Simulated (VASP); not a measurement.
# SnO (P4/nmm) in VASP: single point with PBE+D4

Aim: the single point of SnO with PBE+D4.

Everything below comes from runs of VASP 6.6.1. Logs are shortened: lines on timing, memory, paths and dates and some standing lists are left out, and cuts for length are marked.

### 1 The cell of the first run

The structure is tetragonal, space group P4/nmm (No. 129). Conventional cell: a = 3.832 Å, b = 3.832 Å, c = 4.742 Å, α = 90.00°, β = 90.00°, γ = 90.00°. Sn (site symmetry 4mm) has 4 O at 2.24 Å within 3.0 Å. Within 3.0 Å of O (site symmetry -4m2) lie 4 Sn at 2.24 Å and 4 O at 2.71 Å.

### 2 Single point, PBE+D4

INCAR reads:

```
SYSTEM = SnO
  PREC = Accurate
  ENCUT = 1340
  EDIFF = 1E-6
  ISMEAR = -1
  SIGMA = 0.02
  LREAL = .False.
  LASPH = .True.
  NELM = 120
  ALGO = Normal
  ISIF = 2
  LWAVE = .False.
  LCHARG = .False.
  GGA = PE
  IVDW = 13
  NBANDS = 28
  GGA_COMPAT = .False.
```

KPOINTS reads:

```
Automatic mesh
0
Gamma
  6 6 6
  0 0 0
```

POSCAR reads:

```
SnO
1.0
    3.8320215358      0.0000000000      0.0000000000
    0.0000000000      3.8320215358      0.0000000000
    0.0000000000      0.0000000000      4.7415670460
Sn O
2 2
Direct
    0.5000000000      0.0000000000      0.2447167776
    0.0000000000      0.5000000000      0.7552832224
    0.0000000000      0.0000000000      0.0000000000
    0.5000000000      0.5000000000      0.0000000000
```

Potentials or basis: VASP PAW PBE potentials, release 64 (Sn_d, O_h).

Command:

```
$ cat potpaw_PBE.64/Sn_d/POTCAR potpaw_PBE.64/O_h/POTCAR > POTCAR
$ mpirun -np 1 vasp_std > vasp.out
```

OUTCAR:

```text
SYSTEM = SnO
   PREC = Accurate
   ENCUT = 1340
   EDIFF = 1E-6
   ISMEAR = -1
   LREAL = .False.
   LASPH = .True.
   NELM = 120
   ISIF = 2
   GGA = PE
   IVDW = 13

 ion  position               nearest neighbor table
   1  0.500  0.000  0.245-   3 2.24   4 2.24   4 2.24   3 2.24   2 3.57   2 3.57   2 3.57   2 3.57
                             2 3.63   2 3.63   2 3.63   2 3.63
   2  0.000  0.500  0.755-   3 2.24   4 2.24   3 2.24   4 2.24   1 3.57   1 3.57   1 3.57   1 3.57
                             1 3.63   1 3.63   1 3.63   1 3.63
   3  0.000  0.000  0.000-   1 2.24   2 2.24   2 2.24   1 2.24
   4  0.500  0.500  0.000-   1 2.24   2 2.24   1 2.24   2 2.24

  LATTYP: Found a simple tetragonal cell.
 ALAT       =     3.8320215358
 C/A-ratio  =     1.2373539662

  Lattice vectors:

 A1 = (   3.8320215358,   0.0000000000,   0.0000000000)
 A2 = (   0.0000000000,   3.8320215358,   0.0000000000)
 A3 = (   0.0000000000,   0.0000000000,   4.7415670460)

Analysis of symmetry for initial positions (statically):
=====================================================================
 Subroutine PRICEL returns:
 Original cell was already a primitive cell.

 Routine SETGRP: Setting up the symmetry group for a
 simple tetragonal supercell.

 Subroutine GETGRP returns: Found 16 space group operations
 (whereof  8 operations were pure point group operations)
 out of a pool of 16 trial point group operations.

The static configuration has the point symmetry D_2d.
 The point group associated with its full space group is D_4h.

Analysis of symmetry for dynamics (positions and initial velocities):
=====================================================================
 Subroutine PRICEL returns:
 Original cell was already a primitive cell.

 Routine SETGRP: Setting up the symmetry group for a
 simple tetragonal supercell.

 Subroutine GETGRP returns: Found 16 space group operations
 (whereof  8 operations were pure point group operations)
 out of a pool of 16 trial point group operations.

The dynamic configuration has the point symmetry D_2d.
 The point group associated with its full space group is D_4h.

 Subroutine INISYM returns: Found 16 space group operations
 (whereof  8 operations are pure point group operations),
 and found     1 'primitive' translations

----------------------------------------------------------------------------------------

                                     Primitive cell

  volume of cell :      69.6270

  direct lattice vectors                    reciprocal lattice vectors
     3.832021536  0.000000000  0.000000000     0.260958867  0.000000000  0.000000000
     0.000000000  3.832021536  0.000000000     0.000000000  0.260958867  0.000000000
     0.000000000  0.000000000  4.741567046     0.000000000  0.000000000  0.210900740

  length of vectors
     3.832021536  3.832021536  4.741567046     0.260958867  0.260958867  0.210900740

  position of ions in fractional coordinates (direct lattice)
     0.500000000  0.000000000  0.244716778
     0.000000000  0.500000000  0.755283222
     0.000000000  0.000000000  0.000000000
     0.500000000  0.500000000  0.000000000

  ion indices of the primitive-cell ions
   primitive index   ion index
                 1           1
                 2           2
                 3           3
                 4           4

----------------------------------------------------------------------------------------

 KPOINTS: Automatic mesh

Automatic generation of k-mesh.
 Grid dimensions read from file:
 generate k-points for:    6    6    6

 Generating k-lattice:

  Cartesian coordinates                     Fractional coordinates (reciprocal lattice)
     0.043493145  0.000000000  0.000000000     0.166666667  0.000000000  0.000000000
     0.000000000  0.043493145  0.000000000     0.000000000  0.166666667  0.000000000
     0.000000000  0.000000000  0.035150123     0.000000000  0.000000000  0.166666667

  Length of vectors
     0.043493145  0.043493145  0.035150123

  Shift w.r.t. Gamma in fractional coordinates (k-lattice)
     0.000000000  0.000000000  0.000000000

 Subroutine IBZKPT returns following result:
 ===========================================

 Found     40 irreducible k-points:

 Following reciprocal coordinates:
            Coordinates               Weight
  0.000000  0.000000  0.000000      1.000000
  0.166667  0.000000  0.000000      4.000000
  0.333333  0.000000  0.000000      4.000000
  0.500000  0.000000  0.000000      2.000000
  0.166667  0.166667  0.000000      4.000000
  0.333333  0.166667  0.000000      8.000000
[... 16 lines left out ...]
  0.333333  0.000000  0.333333      8.000000
  0.500000  0.000000  0.333333      4.000000
 [... further k-points ...]
   k-points           NKPTS =     40   k-points in BZ     NKDIM =     40   number of bands    NBANDS=     28
   number of dos      NEDOS =    301   number of ions     NIONS =      4
   total plane-waves  NPLWV = 138240
   dimension x,y,z NGX =    48 NGY =   48 NGZ =   60
   dimension x,y,z NGXF=    96 NGYF=   96 NGZF=  120
   ions per type =               2   2
   NGX,Y,Z   is equivalent  to a cutoff of  20.82, 20.82, 21.04 a.u.
   NGXF,Y,Z  is equivalent  to a cutoff of  41.65, 41.65, 42.07 a.u.
 SYSTEM =  SnO
   PREC   = accura    normal or accurate (medium, high low for compatibility)
   ISTART =      0    job   : 0-new  1-cont  2-samecut
   ICHARG =      2    charge: 1-file 2-atom 10-const
   ISPIN  =      1    spin polarized calculation?
   LNONCOLLINEAR =      F non collinear calculations
   LSORBIT =      F    spin-orbit coupling
   LASPH  =      T    aspherical Exc in radial PAW
   ENCUT  = 1340.0 eV  98.49 Ry    9.92 a.u.  11.44 11.44 14.15*2*pi/ulx,y,z
   NELM   =    120;   NELMIN=  2; NELMDL= -5     # of ELM steps
   EDIFF  = 0.1E-05   stopping-criterion for ELM
   LREAL  =      F    real-space projection
   EDIFFG = 0.1E-04   stopping-criterion for IOM
   NSW    =      0    number of steps for IOM
   IBRION =     -1    ionic relax: 0-MD 1-quasi-New 2-CG
   NFREE  =      0    steps in history (QN), initial steepest desc. (CG)
   ISIF   =      2    stress and relaxation
   ISYM   =      2    0-nonsym 1-usesym 2-fastsym
   POTIM  = 0.5000    time-step for ionic-motion
   TEBEG  =    0.0;   TEEND  =   0.0 temperature during run
   PSTRESS=    0.0 pullay stress
   NELECT =      40.0000    total number of electrons
   NUPDOWN=      -1.0000    fix difference up-down
   EMIN   =  10.00;   EMAX   =-10.00  energy-range for DOS
   EFERMI =   0.00;   METHOD = LEGACY
   ISMEAR =    -1;   SIGMA  =   0.02  broadening in eV -4-tet -1-fermi 0-gaus
   EFERMI_NEDOS =   21; number of points for ismear=-14 and -15
   IALGO  =     38    algorithm
   IMIX   =      4    mixing-type and parameters
     AMIX     =   0.40;   BMIX     =  1.00
     AMIX_MAG =   1.60;   BMIX_MAG =  1.00
  volume/ion in A,a.u.               =      17.41       117.47
  Fermi-wavevector in a.u.,A,eV,Ry     =   1.360929  2.571783 25.199739  1.852129
  Thomas-Fermi vector in A             =   2.487549
   LORBIT       =      0    0 simple, 1 ext, 2 COOP (PROOUT), +10 PAW based schemes
   GGA     = PE    functional components
   LHFCALC =     F    Hartree Fock is set to
   AEXX    =    0.0000 exact exchange contribution
   IVDW    =    13    specifies the selected vdW correction
   LEPSILON=     F    determine dielectric tensor
   LRPA    =     F    only Hartree local field effects (RPA)
 non-spin polarized calculation
  energy-cutoff  :     1340.00
  volume of cell :       69.63
 maximum number of plane-waves:      7796
 NGX is ok and might be reduce to    48

 number of electron      40.0000002 magnetization

 Free energy of the ion-electron system (eV)
  ---------------------------------------------------
  ext. energy  EPLUGINS =         0.00000000
  ---------------------------------------------------
  free energy    TOTEN  =       -22.69801040 eV

  energy without entropy =      -22.69749785  energy(sigma->0) =      -22.69775413

 E-fermi :   7.3577     XC(G=0): -10.3162

 val. band max:        7.3525171021   @ k =   0.5000   0.5000   0.0000
 cond. band min:       7.3941475986   @ k =   0.0000   0.0000   0.0000
 fundamental gap:      0.0416304966
 Fermi energy:         7.3576756913

 k-point     1 :       0.0000    0.0000    0.0000
  band No.  band energies     occupation
      1     -14.5481      2.00000
      2     -14.1550      2.00000
      3     -14.1550      2.00000
      4     -14.1444      2.00000
      5     -14.1143      2.00000
      6     -14.1069      2.00000
[... 20 lines left out ...]
     27      14.0507      0.00000
     28      14.4503      0.00000

 k-point     2 :       0.1667    0.0000    0.0000
  band No.  band energies     occupation
      1     -14.5325      2.00000
      2     -14.1547      2.00000
      3     -14.1500      2.00000
      4     -14.1473      2.00000
      5     -14.1150      2.00000
      6     -14.1106      2.00000
[... 20 lines left out ...]
     27      14.2961      0.00000
     28      16.2527      0.00000

 k-point     3 :       0.3333    0.0000    0.0000
  band No.  band energies     occupation
      1     -14.4895      2.00000
      2     -14.2925      2.00000
      3     -14.1350      2.00000
      4     -14.1284      2.00000
      5     -14.1150      2.00000
      6     -14.1113      2.00000
[... 20 lines left out ...]
     27      14.7573      0.00000
     28      17.4287      0.00000

 k-point     4 :       0.5000    0.0000    0.0000
  band No.  band energies     occupation
      1     -14.4141      2.00000
      2     -14.4141      2.00000
      3     -14.1175      2.00000
      4     -14.1175      2.00000
      5     -14.1145      2.00000
      6     -14.1145      2.00000
[... 20 lines left out ...]
     27      15.6995      0.00000
     28      15.6995      0.00000

 k-point     5 :       0.1667    0.1667    0.0000
  band No.  band energies     occupation
      1     -14.5213      2.00000
      2     -14.2026      2.00000
      3     -14.1582      2.00000
      4     -14.1308      2.00000
      5     -14.1255      2.00000
      6     -14.1143      2.00000
[... 20 lines left out ...]
     27      15.5648      0.00000
     28      16.8678      0.00000

 k-point     6 :       0.3333    0.1667    0.0000
  band No.  band energies     occupation
      1     -14.4907      2.00000
      2     -14.3307      2.00000
      3     -14.1457      2.00000
      4     -14.1190      2.00000
      5     -14.1151      2.00000
      6     -14.1101      2.00000
[... 463 lines left out ...]
      5     -14.1005      2.00000
      6     -14.0919      2.00000
[... 20 lines left out ...]
     27      15.1838      0.00000
     28      15.1838      0.00000

 k-point    22 :       0.1667    0.0000    0.3333
  band No.  band energies     occupation
      1     -14.5209      2.00000
      2     -14.1834      2.00000
      3     -14.1402      2.00000
      4     -14.1320      2.00000
      5     -14.1160      2.00000
      6     -14.1036      2.00000
[... 20 lines left out ...]
     27      15.4424      0.00000
     28      16.4297      0.00000

 k-point    23 :       0.3333    0.0000    0.3333
  band No.  band energies     occupation
      1     -14.4903      2.00000
      2     -14.3192      2.00000
      3     -14.1504      2.00000
      4     -14.1287      2.00000
      5     -14.1157      2.00000
      6     -14.1139      2.00000
[... 20 lines left out ...]
     27      15.8866      0.00000
     28      17.6102      0.00000

 k-point    24 :       0.5000    0.0000    0.3333
  band No.  band energies     occupation
      1     -14.4294      2.00000
      2     -14.4294      2.00000
      3     -14.1472      2.00000
      4     -14.1472      2.00000
      5     -14.1096      2.00000
      6     -14.1096      2.00000
[... 20 lines left out ...]
     27      16.5519      0.00000
     28      16.5519      0.00000

 [... further k-points ...]

------------------------ aborting loop because EDIFF is reached ----------------------------------------

  DFT-D4 for vdW energy calculation

  Edisp (eV):   -1.09934

  FORCE on cell =-STRESS in cart. coord.  units (eV):
  Direction    XX          YY          ZZ          XY          YZ          ZX
  --------------------------------------------------------------------------------------
  -------------------------------------------------------------------------------------
  Total       0.06586     0.06586     0.05867     0.00000     0.00000     0.00000
  in kB       1.51542     1.51542     1.35008     0.00000     0.00000     0.00000
  external pressure =        1.46 kB  Pullay stress =        0.00 kB

 VOLUME and BASIS-vectors are now :
 -----------------------------------------------------------------------------
  energy-cutoff  :     1340.00
  volume of cell :       69.63
      direct lattice vectors                 reciprocal lattice vectors
     3.832021536  0.000000000  0.000000000     0.260958867  0.000000000  0.000000000
     0.000000000  3.832021536  0.000000000     0.000000000  0.260958867  0.000000000
     0.000000000  0.000000000  4.741567046     0.000000000  0.000000000  0.210900740

 POSITION                                       TOTAL-FORCE (eV/Angst)
 -----------------------------------------------------------------------------------
      1.91601      0.00000      1.16034        -0.000000      0.000000      0.070840
      0.00000      1.91601      3.58123         0.000000      0.000000     -0.070840
      0.00000      0.00000      0.00000         0.000000      0.000000      0.000000
      1.91601      1.91601      0.00000        -0.000000      0.000000      0.000000
 -----------------------------------------------------------------------------------
    total drift:                                0.000000      0.000000      0.000000

  FREE ENERGIE OF THE ION-ELECTRON SYSTEM (eV)
  ---------------------------------------------------
  free  energy   TOTEN  =       -23.7973550777 eV

  energy  without entropy=      -23.7968425262  energy(sigma->0) =      -23.79709880
```

It took 4.4 min on 1 thread of Intel Xeon Platinum 8259CL at 2.50GHz (Skylake/Cascade Lake), shared host; peak memory 0.52 GiB.

Results:

```
Free energy                : -23.7974 eV
Pressure                   : 0.1 GPa
Largest force              : 0.071 eV/Å
Band gap on the k mesh     : zero (bands 20 and 21 overlap by 0.04 eV)
Dispersion energy per atom : -0.275 eV
```

Forces in eV/Å, atoms in the order of the input:
```
Sn   0.000  0.000  0.071
Sn   0.000  0.000 -0.071
O    0.000  0.000  0.000
O    0.000  0.000  0.000
```

Caveat: semilocal functionals underestimate gaps, and a narrow one can read as zero; spin-orbit coupling is left out, which moves the levels of the heavy elements.

The gap in the log of VASP goes by the Fermi energy; the results here count the filled bands.